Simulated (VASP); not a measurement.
# PaSi2 (Fm-3m) in VASP: single point with PBEsol

Aim: the single point of PaSi2 with PBEsol.

Program: VASP 6.6.1. These are calculated values, not measurements. Logs are shortened: lines on timing, memory, paths and dates and some standing lists are left out, and cuts for length are marked.

## Step 1: The cell of the first run

Symmetry: Fm-3m, No. 225, cubic system. Conventional cell: a = 6.459 Å, b = 6.459 Å, c = 6.459 Å, α = 90.00°, β = 90.00°, γ = 90.00°. Pa (site symmetry m-3m) has 8 Si at 2.80 Å within 3.7 Å. Within 3.7 Å of Si (site symmetry -43m) lie 4 Pa at 2.80 Å and 6 Si at 3.23 Å.

## Step 2: Single point, PBEsol, collinear spin

Contents of POSCAR:

```
PaSi2
1.0
    0.0000000000      3.2295462442      3.2295462442
    3.2295462442      0.0000000000      3.2295462442
    3.2295462442      3.2295462442      0.0000000000
Pa Si
1 2
Direct
    0.0000000000      0.0000000000      0.0000000000
    0.2500000000      0.2500000000      0.2500000000
    0.7500000000      0.7500000000      0.7500000000
```

Contents of INCAR.step1:

```
SYSTEM = PaSi2
  PREC = Accurate
  ENCUT = 520
  EDIFF = 1E-6
  ISMEAR = 0
  SIGMA = 0.05
  LREAL = .False.
  LASPH = .True.
  NELM = 150
  ALGO = Normal
  ISIF = 2
  LWAVE = .False.
  LCHARG = .True.
  ISPIN = 2
  MAGMOM = 0.05 0 0
  LMAXMIX = 6
  GGA = PS
  NBANDS = 22
```

Contents of KPOINTS.step1:

```
regular mesh
0
Gamma
  8 8 8
  0 0 0
```

Contents of INCAR.step2:

```
SYSTEM = PaSi2
  PREC = Accurate
  ENCUT = 520
  EDIFF = 1E-6
  ISMEAR = -5
  SIGMA = 0.05
  LREAL = .False.
  LASPH = .True.
  NELM = 150
  ALGO = Normal
  ISIF = 2
  LWAVE = .False.
  LCHARG = .False.
  ISPIN = 2
  MAGMOM = 0.05 0 0
  LORBIT = 11
  LMAXMIX = 6
  GGA = PS
  NBANDS = 22
  NEDOS = 1001
  ICHARG = 11
```

Contents of KPOINTS.step2:

```
regular mesh
0
Gamma
  12 12 12
  0 0 0
```

Potentials or basis: VASP PAW PBE potentials, release 64 (Pa, Si).

Started as:

```
$ cat potpaw_PBE.64/Pa/POTCAR potpaw_PBE.64/Si/POTCAR > POTCAR
$ cp INCAR.step1 INCAR
$ cp KPOINTS.step1 KPOINTS
$ mpirun -np 1 vasp_std > vasp.out
$ cp INCAR.step2 INCAR
$ cp KPOINTS.step2 KPOINTS
$ mpirun -np 1 vasp_std > vasp.out
```

OUTCAR:

```text
SYSTEM = PaSi2
   PREC = Accurate
   ENCUT = 520
   EDIFF = 1E-6
   ISMEAR = -5
   LREAL = .False.
   LASPH = .True.
   NELM = 150
   ISIF = 2
   ISPIN = 2
   LORBIT = 11
   GGA = PS
   ICHARG = 11

 ion  position               nearest neighbor table
   1  0.000  0.000  0.000-   3 2.80   3 2.80   3 2.80   2 2.80   3 2.80   2 2.80   2 2.80   2 2.80

   2  0.250  0.250  0.250-   1 2.80   1 2.80   1 2.80   1 2.80
   3  0.750  0.750  0.750-   1 2.80   1 2.80   1 2.80   1 2.80

  LATTYP: Found a face centered cubic cell.
 ALAT       =     6.4590924884

  Lattice vectors:

 A1 = (   0.0000000000,   3.2295462442,   3.2295462442)
 A2 = (   3.2295462442,   0.0000000000,   3.2295462442)
 A3 = (   3.2295462442,   3.2295462442,   0.0000000000)

Analysis of symmetry for initial positions (statically):
=====================================================================
 Subroutine PRICEL returns:
 Original cell was already a primitive cell.

 Routine SETGRP: Setting up the symmetry group for a
 face centered cubic supercell.

 Subroutine GETGRP returns: Found 48 space group operations
 (whereof 48 operations were pure point group operations)
 out of a pool of 48 trial point group operations.

The static configuration has the point symmetry O_h .

Analysis of symmetry for dynamics (positions and initial velocities):
=====================================================================
 Subroutine PRICEL returns:
 Original cell was already a primitive cell.

 Routine SETGRP: Setting up the symmetry group for a
 face centered cubic supercell.

 Subroutine GETGRP returns: Found 48 space group operations
 (whereof 48 operations were pure point group operations)
 out of a pool of 48 trial point group operations.

The dynamic configuration has the point symmetry O_h .

Analysis of structural, dynamic, and magnetic symmetry:
=====================================================================
 Subroutine PRICEL returns:
 Original cell was already a primitive cell.

 Routine SETGRP: Setting up the symmetry group for a
 face centered cubic supercell.

 Subroutine GETGRP returns: Found 48 space group operations
 (whereof 48 operations were pure point group operations)
 out of a pool of 48 trial point group operations.

The overall configuration has the point symmetry O_h .

 Subroutine INISYM returns: Found 48 space group operations
 (whereof 48 operations are pure point group operations),
 and found     1 'primitive' translations

----------------------------------------------------------------------------------------

                                     Primitive cell

  volume of cell :      67.3681

  direct lattice vectors                    reciprocal lattice vectors
     0.000000000  3.229546244  3.229546244    -0.154820511  0.154820511  0.154820511
     3.229546244  0.000000000  3.229546244     0.154820511 -0.154820511  0.154820511
     3.229546244  3.229546244  0.000000000     0.154820511  0.154820511 -0.154820511

  length of vectors
     4.567268099  4.567268099  4.567268099     0.268156991  0.268156991  0.268156991

  position of ions in fractional coordinates (direct lattice)
     0.000000000  0.000000000  0.000000000
     0.250000000  0.250000000  0.250000000
     0.750000000  0.750000000  0.750000000

  ion indices of the primitive-cell ions
   primitive index   ion index
                 1           1
                 2           2
                 3           3

----------------------------------------------------------------------------------------

 KPOINTS: regular mesh

Automatic generation of k-mesh.
 Grid dimensions read from file:
 generate k-points for:   12   12   12

 Generating k-lattice:

  Cartesian coordinates                     Fractional coordinates (reciprocal lattice)
    -0.012901709  0.012901709  0.012901709     0.083333333  0.000000000  0.000000000
     0.012901709 -0.012901709  0.012901709     0.000000000  0.083333333  0.000000000
     0.012901709  0.012901709 -0.012901709     0.000000000  0.000000000  0.083333333

  Length of vectors
     0.022346416  0.022346416  0.022346416

  Shift w.r.t. Gamma in fractional coordinates (k-lattice)
     0.000000000  0.000000000  0.000000000

 TETIRR: Found    247 inequivalent tetrahedra from    10368

 Subroutine IBZKPT returns following result:
 ===========================================

 Found     72 irreducible k-points:

 Following reciprocal coordinates:
            Coordinates               Weight
  0.000000  0.000000  0.000000      1.000000
  0.083333  0.000000  0.000000      8.000000
  0.166667  0.000000  0.000000      8.000000
  0.250000  0.000000  0.000000      8.000000
  0.333333  0.000000  0.000000      8.000000
  0.416667  0.000000  0.000000      8.000000
[... 16 lines left out ...]
  0.500000  0.166667  0.000000     24.000000
 -0.416667  0.166667  0.000000     24.000000
 [... further k-points ...]
   k-points           NKPTS =     72   k-points in BZ     NKDIM =     72   number of bands    NBANDS=     22
   number of dos      NEDOS =   1001   number of ions     NIONS =      3
   total plane-waves  NPLWV =  46656
   dimension x,y,z NGX =    36 NGY =   36 NGZ =   36
   dimension x,y,z NGXF=    72 NGYF=   72 NGZF=   72
   ions per type =               1   2
   NGX,Y,Z   is equivalent  to a cutoff of  13.10, 13.10, 13.10 a.u.
   NGXF,Y,Z  is equivalent  to a cutoff of  26.21, 26.21, 26.21 a.u.
 SYSTEM =  PaSi2
   PREC   = accura    normal or accurate (medium, high low for compatibility)
   ISTART =      0    job   : 0-new  1-cont  2-samecut
   ICHARG =     11    charge: 1-file 2-atom 10-const
   ISPIN  =      2    spin polarized calculation?
   LNONCOLLINEAR =      F non collinear calculations
   LSORBIT =      F    spin-orbit coupling
   LASPH  =      T    aspherical Exc in radial PAW
   ENCUT  =  520.0 eV  38.22 Ry    6.18 a.u.   8.49  8.49  8.49*2*pi/ulx,y,z
   NELM   =    150;   NELMIN=  2; NELMDL=  0     # of ELM steps
   EDIFF  = 0.1E-05   stopping-criterion for ELM
   LREAL  =      F    real-space projection
   EDIFFG = 0.1E-04   stopping-criterion for IOM
   NSW    =      0    number of steps for IOM
   IBRION =     -1    ionic relax: 0-MD 1-quasi-New 2-CG
   NFREE  =      0    steps in history (QN), initial steepest desc. (CG)
   ISIF   =      2    stress and relaxation
   ISYM   =      2    0-nonsym 1-usesym 2-fastsym
   POTIM  = 0.5000    time-step for ionic-motion
   TEBEG  =    0.0;   TEEND  =   0.0 temperature during run
   PSTRESS=    0.0 pullay stress
   NELECT =      21.0000    total number of electrons
   NUPDOWN=      -1.0000    fix difference up-down
   EMIN   =  10.00;   EMAX   =-10.00  energy-range for DOS
   EFERMI =   0.00;   METHOD = LEGACY
   ISMEAR =    -5;   SIGMA  =   0.05  broadening in eV -4-tet -1-fermi 0-gaus
   EFERMI_NEDOS =   21; number of points for ismear=-14 and -15
   IALGO  =     38    algorithm
   IMIX   =      4    mixing-type and parameters
     AMIX     =   0.40;   BMIX     =  1.00
     AMIX_MAG =   1.60;   BMIX_MAG =  1.00
  volume/ion in A,a.u.               =      22.46       151.54
  Fermi-wavevector in a.u.,A,eV,Ry     =   1.110017  2.097629 16.764261  1.232138
  Thomas-Fermi vector in A             =   2.246564
   LORBIT       =     11    0 simple, 1 ext, 2 COOP (PROOUT), +10 PAW based schemes
   GGA     = PS    functional components
   LHFCALC =     F    Hartree Fock is set to
   AEXX    =    0.0000 exact exchange contribution
   IVDW    =     0    specifies the selected vdW correction
   LEPSILON=     F    determine dielectric tensor
   LRPA    =     F    only Hartree local field effects (RPA)
 spin polarized calculation
 Fermi weights with tetrahedron method with Bloechl corrections
  energy-cutoff  :      520.00
  volume of cell :       67.37
 maximum number of plane-waves:      1837
 NGX is ok and might be reduce to    36

 number of electron      21.0000000 magnetization      -0.0000042

 Free energy of the ion-electron system (eV)
  ---------------------------------------------------
  ext. energy  EPLUGINS =         0.00000000
  ---------------------------------------------------
  free energy    TOTEN  =       -21.10991918 eV

  energy without entropy =      -21.10991918  energy(sigma->0) =      -21.10991918

 E-fermi :   7.9403     XC(G=0): -10.4919

 val. band max:        7.9222166716   @ k =   0.5000   0.2500   0.0000
 cond. band min:       7.8701702270   @ k =   0.4167   0.0000   0.0000
 fundamental gap:     -0.0520464447
 Fermi energy:         7.9402888419

 spin component 1

 k-point     1 :       0.0000    0.0000    0.0000
  band No.  band energies     occupation
      1     -33.8402      1.00000
      2     -10.4321      1.00000
      3     -10.4321      1.00000
      4     -10.4321      1.00000
      5      -1.7433      1.00000
      6       3.4068      1.00000
[... 574 lines left out ...]
      6       1.7767      1.00000
[... 14 lines left out ...]
     21      11.7831      0.00000
     22      14.4667      0.00000

 [... further k-points ...]

 spin component 2

 k-point     1 :       0.0000    0.0000    0.0000
  band No.  band energies     occupation
      1     -33.8402      1.00000
      2     -10.4322      1.00000
      3     -10.4322      1.00000
      4     -10.4322      1.00000
      5      -1.7433      1.00000
      6       3.4068      1.00000
[... 574 lines left out ...]
      6       1.7767      1.00000
[... 14 lines left out ...]
     21      11.7831      0.00000
     22      14.4668      0.00000

 [... further k-points ...]

------------------------ aborting loop because EDIFF is reached ----------------------------------------

  FORCE on cell =-STRESS in cart. coord.  units (eV):
  Direction    XX          YY          ZZ          XY          YZ          ZX
  --------------------------------------------------------------------------------------
  -------------------------------------------------------------------------------------
  Total       -0.1734748     -0.1734748     -0.1734748      0.0000000      0.0000000     -0.0000000
  in kB       -4.1256499     -4.1256499     -4.1256499      0.0000000      0.0000000     -0.0000000
  external PRESSURE =      -4.1256499 kB  Pullay stress =       0.0000000 kB

 VOLUME and BASIS-vectors are now :
 -----------------------------------------------------------------------------
  energy-cutoff  :      520.00
  volume of cell :       67.37
      direct lattice vectors                 reciprocal lattice vectors
     0.000000000  3.229546244  3.229546244    -0.154820511  0.154820511  0.154820511
     3.229546244  0.000000000  3.229546244     0.154820511 -0.154820511  0.154820511
     3.229546244  3.229546244  0.000000000     0.154820511  0.154820511 -0.154820511

 POSITION                                       TOTAL-FORCE (eV/Angst)
 -----------------------------------------------------------------------------------
      0.00000      0.00000      0.00000         0.000000     -0.000000      0.000000
      1.61477      1.61477      1.61477        -0.000000      0.000000      0.000000
      4.84432      4.84432      4.84432        -0.000000     -0.000000     -0.000000
 -----------------------------------------------------------------------------------
    total drift:                               -0.000000      0.000000      0.000000

  FREE ENERGIE OF THE ION-ELECTRON SYSTEM (eV)
  ---------------------------------------------------
  free  energy   TOTEN  =       -21.1099191846 eV

  energy  without entropy=      -21.1099191846  energy(sigma->0) =      -21.10991918

 total charge

# of ion       s       p       d       f       tot
--------------------------------------------------
    1        2.172   5.883   1.428   1.433  10.917
    2        0.842   0.825   0.000   0.000   1.667
    3        0.842   0.825   0.000   0.000   1.667
--------------------------------------------------
tot          3.856   7.534   1.428   1.433  14.251

 magnetization (x)

# of ion       s       p       d       f       tot
--------------------------------------------------
    1        0.000   0.000   0.000  -0.000  -0.000
    2        0.000   0.000   0.000   0.000   0.000
    3        0.000   0.000   0.000   0.000   0.000
--------------------------------------------------
tot          0.000   0.000   0.000  -0.000  -0.000
```

Wall time 1.9 min (1 thread of Intel Xeon Platinum 8488C (Sapphire Rapids), shared host); peak memory 0.35 GiB.

What came out:

- Net moment: 0.00 μB per cell
- Valence electrons inside the program's atomic spheres: Pa 10.92; Si 1.67

Caveat: the PAW data sets were made with another functional, which shifts forces and pressure a little; spin-orbit coupling is left out, which moves the levels of the heavy elements.
